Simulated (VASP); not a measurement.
# H5CF in VASP: a series of runs

Runs on H5CF. Level: PBE. Tasks: single point, relaxation of the atoms.

Program: VASP 6.6.1. These are calculated values, not measurements. Logs are shortened: lines on timing, memory, paths and dates and some standing lists are left out, and cuts for length are marked.

### 1 The cell of the first run

The cell holds an amorphous packing of atoms, 28 atoms: a = 7.294 Å, b = 7.294 Å, c = 7.294 Å, α = 90.00°, β = 90.00°, γ = 90.00°.

### 2 Single point, PBE

Input file INCAR:

```
PREC     = Accurate       # precision mode
ENCUT    = 520            # plane-wave cutoff, eV
EDIFF    = 1E-7           # SCF threshold, eV
ISMEAR   = -1             # smearing method
SIGMA    = 0.02           # smearing width, eV
LREAL    = Auto         
LASPH    = True           # aspherical terms in the spheres
NELM     = 100            # most SCF steps
ALGO     = Normal         # electronic algorithm
ISIF     = 2              # what is computed and relaxed
LWAVE    = False          # write WAVECAR
LCHARG   = False          # write CHGCAR
GGA      = PE             # functional
NBANDS   = 52             # bands
```

Input file KPOINTS:

```
regular mesh
0
Gamma
  1 1 1
```

Input file POSCAR:

```
H5CF
1.0
    7.2936330000      0.0000000000      0.0000000000
    0.0000000000      7.2936330000      0.0000000000
    0.0000000000      0.0000000000      7.2936330000
F H C
4 20 4
Direct
    0.6653063021      0.5359057688      0.8866637518
    0.4343240193      0.3712690233      0.6649772480
    0.2743900056      0.0429141417      0.6769191705
    0.2896361799      0.8195915533      0.0646865561
    0.6351704288      0.6559008384      0.9330878041
    0.4990654177      0.4545197160      0.7477754913
    0.3035524272      0.1656513290      0.7035177120
    0.2204936826      0.8810835423     -0.0235136591
    0.3503055336      0.1411642182      0.2438976570
    0.4653099491      0.3066647307      0.4012129483
    0.4196399791      0.3437381618      0.1592210631
    0.5730066210      0.1590154043      0.2302282004
    0.7886056236      0.7968731084      0.3070897590
    0.8412268618      0.6168119509      0.4424818194
    1.0219187064      0.7533968326      0.3550493972
    0.9198022440      0.6000987437      0.2191226238
    0.1595089854      0.2029304189      0.0241580568
   -0.0292721062      0.2996997518      0.1385729170
   -0.0860202316      0.1059142954     -0.0082537742
   -0.0301358733      0.3021813683     -0.1092596790
    0.7472681995      1.0534119279      0.7934180401
    0.8059632285      0.8892824742      0.6372681488
    0.5765302422      0.8662075539      0.7185719380
    0.7963383954      0.8135726050      0.8617653233
    0.4511194901      0.2443226853      0.2636546149
    0.8896663707      0.6904378106      0.3312615263
    0.0109684707      0.2204799721      0.0108862072
    0.7260716299      0.9036511708      0.7564405832
```

Potentials or basis: VASP PAW PBE potentials, release 64 (F, H, C).

On the command line:

```bash
$ cat potpaw_PBE.64/F/POTCAR potpaw_PBE.64/H/POTCAR potpaw_PBE.64/C/POTCAR > POTCAR
$ mpirun -np 1 vasp_gam > vasp.out
```

OUTCAR:

```text
PREC = Accurate
   ENCUT = 520
   EDIFF = 1E-7
   ISMEAR = -1
   LREAL = Auto
   LASPH = True
   NELM = 100
   ISIF = 2
   GGA = PE

 ion  position               nearest neighbor table
   1  0.665  0.536  0.887-   5 0.96
   2  0.434  0.371  0.665-   6 0.98
   3  0.274  0.043  0.677-   7 0.94
   4  0.290  0.820  0.065-   8 0.93
   5  0.635  0.656  0.933-   1 0.96
   6  0.499  0.455  0.748-   2 0.98
[... 16 lines left out ...]
  23  0.577  0.866  0.719-  28 1.16
  24  0.796  0.814  0.862-  28 1.13
  25  0.451  0.244  0.264-   9 1.06  11 1.08  10 1.11  12 1.11
  26  0.890  0.690  0.331-  14 1.04  16 1.07  15 1.08  13 1.08
  27  0.011  0.220  0.011-  17 1.10  20 1.10  19 1.10  18 1.13
  28  0.726  0.904  0.756-  22 1.05  24 1.13  21 1.14  23 1.16

  LATTYP: Found a simple cubic cell.
 ALAT       =     7.2936330000

  Lattice vectors:

 A1 = (   7.2936330000,   0.0000000000,   0.0000000000)
 A2 = (   0.0000000000,   7.2936330000,   0.0000000000)
 A3 = (   0.0000000000,   0.0000000000,   7.2936330000)

Analysis of symmetry for initial positions (statically):
=====================================================================
 Subroutine PRICEL returns:
 Original cell was already a primitive cell.

 Routine SETGRP: Setting up the symmetry group for a
 simple cubic supercell.

 Subroutine GETGRP returns: Found  1 space group operations
 (whereof  1 operations were pure point group operations)
 out of a pool of 48 trial point group operations.

The static configuration has the point symmetry C_1 .

Analysis of symmetry for dynamics (positions and initial velocities):
=====================================================================
 Subroutine PRICEL returns:
 Original cell was already a primitive cell.

 Routine SETGRP: Setting up the symmetry group for a
 simple cubic supercell.

 Subroutine GETGRP returns: Found  1 space group operations
 (whereof  1 operations were pure point group operations)
 out of a pool of 48 trial point group operations.

The dynamic configuration has the point symmetry C_1 .

 Subroutine INISYM returns: Found  1 space group operations
 (whereof  1 operations are pure point group operations),
 and found     1 'primitive' translations

----------------------------------------------------------------------------------------

                                     Primitive cell

  volume of cell :     388.0000

  direct lattice vectors                    reciprocal lattice vectors
     7.293633000  0.000000000  0.000000000     0.137105884  0.000000000  0.000000000
     0.000000000  7.293633000  0.000000000     0.000000000  0.137105884  0.000000000
     0.000000000  0.000000000  7.293633000     0.000000000  0.000000000  0.137105884

  length of vectors
     7.293633000  7.293633000  7.293633000     0.137105884  0.137105884  0.137105884

  position of ions in fractional coordinates (direct lattice)
     0.665306302  0.535905769  0.886663752
     0.434324019  0.371269023  0.664977248
     0.274390006  0.042914142  0.676919170
     0.289636180  0.819591553  0.064686556
     0.635170429  0.655900838  0.933087804
     0.499065418  0.454519716  0.747775491
[... 20 lines left out ...]
     0.010968471  0.220479972  0.010886207
     0.726071630  0.903651171  0.756440583

  ion indices of the primitive-cell ions
   primitive index   ion index
                 1           1
                 2           2
                 3           3
                 4           4
                 5           5
                 6           6
[... 20 lines left out ...]
                27          27
                28          28

----------------------------------------------------------------------------------------

 KPOINTS: regular mesh

Automatic generation of k-mesh.
 Grid dimensions read from file:
 generate k-points for:    1    1    1

 Generating k-lattice:

  Cartesian coordinates                     Fractional coordinates (reciprocal lattice)
     0.137105884  0.000000000  0.000000000     1.000000000  0.000000000  0.000000000
     0.000000000  0.137105884  0.000000000     0.000000000  1.000000000  0.000000000
     0.000000000  0.000000000  0.137105884     0.000000000  0.000000000  1.000000000

  Length of vectors
     0.137105884  0.137105884  0.137105884

  Shift w.r.t. Gamma in fractional coordinates (k-lattice)
     0.000000000  0.000000000  0.000000000

 Subroutine IBZKPT returns following result:
 ===========================================

 Found      1 irreducible k-points:

 Following reciprocal coordinates:
            Coordinates               Weight
  0.000000  0.000000  0.000000      1.000000
   k-points           NKPTS =      1   k-points in BZ     NKDIM =      1   number of bands    NBANDS=     52
   number of dos      NEDOS =    301   number of ions     NIONS =     28
   total plane-waves  NPLWV = 157464
   dimension x,y,z NGX =    54 NGY =   54 NGZ =   54
   dimension x,y,z NGXF=   108 NGYF=  108 NGZF=  108
   ions per type =               4  20   4
   NGX,Y,Z   is equivalent  to a cutoff of  12.31, 12.31, 12.31 a.u.
   NGXF,Y,Z  is equivalent  to a cutoff of  24.62, 24.62, 24.62 a.u.
 SYSTEM =  unknown system
   PREC   = accura    normal or accurate (medium, high low for compatibility)
   ISTART =      0    job   : 0-new  1-cont  2-samecut
   ICHARG =      2    charge: 1-file 2-atom 10-const
   ISPIN  =      1    spin polarized calculation?
   LNONCOLLINEAR =      F non collinear calculations
   LSORBIT =      F    spin-orbit coupling
   LASPH  =      T    aspherical Exc in radial PAW
   ENCUT  =  520.0 eV  38.22 Ry    6.18 a.u.  13.56 13.56 13.56*2*pi/ulx,y,z
   NELM   =    100;   NELMIN=  2; NELMDL= -5     # of ELM steps
   EDIFF  = 0.1E-06   stopping-criterion for ELM
   LREAL  =      T    real-space projection
   EDIFFG = 0.1E-05   stopping-criterion for IOM
   NSW    =      0    number of steps for IOM
   IBRION =     -1    ionic relax: 0-MD 1-quasi-New 2-CG
   NFREE  =      0    steps in history (QN), initial steepest desc. (CG)
   ISIF   =      2    stress and relaxation
   ISYM   =      2    0-nonsym 1-usesym 2-fastsym
   POTIM  = 0.5000    time-step for ionic-motion
   TEBEG  =    0.0;   TEEND  =   0.0 temperature during run
   PSTRESS=    0.0 pullay stress
   NELECT =      64.0000    total number of electrons
   NUPDOWN=      -1.0000    fix difference up-down
   EMIN   =  10.00;   EMAX   =-10.00  energy-range for DOS
   EFERMI =   0.00;   METHOD = LEGACY
   ISMEAR =    -1;   SIGMA  =   0.02  broadening in eV -4-tet -1-fermi 0-gaus
   EFERMI_NEDOS =   21; number of points for ismear=-14 and -15
   IALGO  =     38    algorithm
   IMIX   =      4    mixing-type and parameters
     AMIX     =   0.40;   BMIX     =  1.00
     AMIX_MAG =   1.60;   BMIX_MAG =  1.00
  volume/ion in A,a.u.               =      13.86        93.51
  Fermi-wavevector in a.u.,A,eV,Ry     =   0.897823  1.696640 10.967477  0.806087
  Thomas-Fermi vector in A             =   2.020456
   LORBIT       =      0    0 simple, 1 ext, 2 COOP (PROOUT), +10 PAW based schemes
   GGA     = PE    functional components
   LHFCALC =     F    Hartree Fock is set to
   AEXX    =    0.0000 exact exchange contribution
   IVDW    =     0    specifies the selected vdW correction
   LEPSILON=     F    determine dielectric tensor
   LRPA    =     F    only Hartree local field effects (RPA)
 non-spin polarized calculation
  energy-cutoff  :      520.00
  volume of cell :      388.00
 maximum number of plane-waves:      5198
 NGX is ok and might be reduce to    54
   NGX = 27   NGY = 27   NGZ = 27

 number of electron      63.9999981 magnetization

 Free energy of the ion-electron system (eV)
  ---------------------------------------------------
  ext. energy  EPLUGINS =         0.00000000
  ---------------------------------------------------
  free energy    TOTEN  =      -127.57177222 eV

  energy without entropy =     -127.57177222  energy(sigma->0) =     -127.57177222

 E-fermi :  -5.6397     XC(G=0):  -5.5367

 val. band max:       -6.1511793196   @ k =   0.0000   0.0000   0.0000
 cond. band min:       0.1151723325   @ k =   0.0000   0.0000   0.0000
 fundamental gap:      6.2663516521
 Fermi energy:        -5.6396975797

 k-point     1 :       0.0000    0.0000    0.0000
  band No.  band energies     occupation
      1     -28.8775      2.00000
      2     -28.0061      2.00000
      3     -27.9569      2.00000
      4     -27.5080      2.00000
      5     -15.3604      2.00000
      6     -15.0673      2.00000
[... 36 lines left out ...]
     43       4.4392      0.00000
     44       4.6914      0.00000
 [bands above 44 left out]

------------------------ aborting loop because EDIFF is reached ----------------------------------------

  FORCE on cell =-STRESS in cart. coord.  units (eV):
  Direction    XX          YY          ZZ          XY          YZ          ZX
  --------------------------------------------------------------------------------------
  -------------------------------------------------------------------------------------
  Total       -1.1763668      1.0521052      2.6215848      0.9520052     -2.3584788     -2.5551528
  in kB       -4.8575984      4.3444821     10.8253706      3.9311372     -9.7389210    -10.5510516
  external PRESSURE =       3.4374181 kB  Pullay stress =       0.0000000 kB

 VOLUME and BASIS-vectors are now :
 -----------------------------------------------------------------------------
  energy-cutoff  :      520.00
  volume of cell :      388.00
      direct lattice vectors                 reciprocal lattice vectors
     7.293633000  0.000000000  0.000000000     0.137105884  0.000000000  0.000000000
     0.000000000  7.293633000  0.000000000     0.000000000  0.137105884  0.000000000
     0.000000000  0.000000000  7.293633000     0.000000000  0.000000000  0.137105884

 POSITION                                       TOTAL-FORCE (eV/Angst)
 -----------------------------------------------------------------------------------
      4.85250      3.90870      6.46700        -0.600190      0.301407      0.304246
      3.16780      2.70790      4.85010         0.217087      0.737839      0.856670
      2.00130      0.31300      4.93720        -0.299662     -0.589109      0.144537
      2.11250      5.97780      0.47180         0.330756     -0.367622      0.304181
      4.63270      4.78390      6.80560         0.184520     -0.600627     -0.328339
      3.64000      3.31510      5.45400        -0.153319     -0.699578     -0.373023
[... 20 lines left out ...]
      0.08000      1.60810      0.07940        -1.220363      1.195385      0.639748
      5.29570      6.59090      5.51720        -1.027712      0.643137      1.161309
 -----------------------------------------------------------------------------------
    total drift:                                0.004241      0.006324     -0.000669

  FREE ENERGIE OF THE ION-ELECTRON SYSTEM (eV)
  ---------------------------------------------------
  free  energy   TOTEN  =      -127.5717722197 eV

  energy  without entropy=     -127.5717722197  energy(sigma->0) =     -127.57177222
```

Wall time 50 s (1 thread of Intel Xeon Platinum 8259CL at 2.50GHz (Skylake/Cascade Lake), shared host); peak memory 0.36 GiB.

What came out:

```yaml
Free_energy: -127.5718 eV
Pressure: 0.3 GPa
Largest_force: 2.341 eV/Å
Band_gap_on_the_k_mesh: 6.27 eV
```

Forces on the atoms (eV/Å):
```
F   -0.600  0.301  0.304
F    0.217  0.738  0.857
F   -0.300 -0.589  0.145
F    0.331 -0.368  0.304
H    0.185 -0.601 -0.328
H   -0.153 -0.700 -0.373
H    0.322  0.528 -0.103
H   -0.237  0.377 -0.477
H   -1.353 -0.680  0.760
H   -0.329 -0.462 -0.665
H    0.376  0.678 -0.426
H    0.181  0.838 -0.015
H   -0.211  0.240 -0.601
H   -0.431 -1.334  1.874
H    0.320  0.367  0.579
H   -0.488 -0.439 -0.825
H   -0.248 -0.576 -0.423
H    0.042 -0.564 -0.886
H    0.923 -0.410  0.649
H    0.584  0.433  0.109
H   -0.733 -1.204 -0.032
H    0.818 -0.413 -1.449
H    1.572  0.529  0.741
H   -0.628  0.774 -0.541
C    1.280 -0.468  0.107
C    0.808  1.168 -1.088
C   -1.220  1.195  0.640
C   -1.028  0.643  1.161
```

Stress tensor (GPa, compression positive):
```
-0.49  0.39 -1.06
 0.39  0.43 -0.97
-1.06 -0.97  1.08
```

Caveat: the k points lie up to 0.86 Å⁻¹ apart.

[end of part 1 of 2]
